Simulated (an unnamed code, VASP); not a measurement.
## HfO2: VASP beside the unnamed code

```
Hf O
1.0
     0.00000    2.55750    2.55750
     2.55750    0.00000    2.55750
     2.55750    2.55750    0.00000
Hf O
1 2
Direct
  0.00000 0.00000 0.00000
  0.75000 0.75000 0.75000
  0.25000 0.25000 0.25000
```

Alike in both runs: functional PBE0; k mesh 5 × 5 × 5; occupations fermi-dirac, width 0.05 eV; no spin polarisation.

```csv
,VASP,unnamed code
version,VASP 6.6.1,unnamed code
potentials or method,"VASP PAW PBE potentials, release 64 (Hf_pv, O)",unnamed-code PAW
plane-wave cutoff (eV),520,420
valence electrons in the cell,22,38
task,single point,band structure
```

```tsv
	VASP	unnamed code	unnamed code less VASP
gap on the k mesh at the Fermi level (eV)	6.36	6.44	+0.077
pressure (GPa)	-13.3	-8.7	+4.60
```

One of these differences is far larger than is usual between the two programs; its cause wasn't traced. VASP's potentials hold 22 valence electrons a cell and the unnamed code's 38, so a difference there can come from the potentials and not from the codes.

The k mesh is coarse, so the values compare programs but aren't converged. Spin-orbit coupling is off throughout.

Run times:

|  | VASP | unnamed code |
| --- | --- | --- |
| wall time | not given | 214 s |
| run on | 1 core | 2 threads |
| processor | Intel Xeon 6975P-C (Granite Rapids) | Intel Xeon Platinum 8259CL (Skylake/Cascade Lake) |
| launch command | `mpirun -np 1 vasp_std > vasp.out` | `dft run input.yaml --threads 2 --pin off --max-ram 5632MiB --backend cpu --events-out ev --progress --plain --runs-dir out` |

Each time is that of a single run on a host shared with other jobs, which can slow it. A run may also have computed things that aren't shown. The unnamed code was a development build. These times show the scale of the cost.
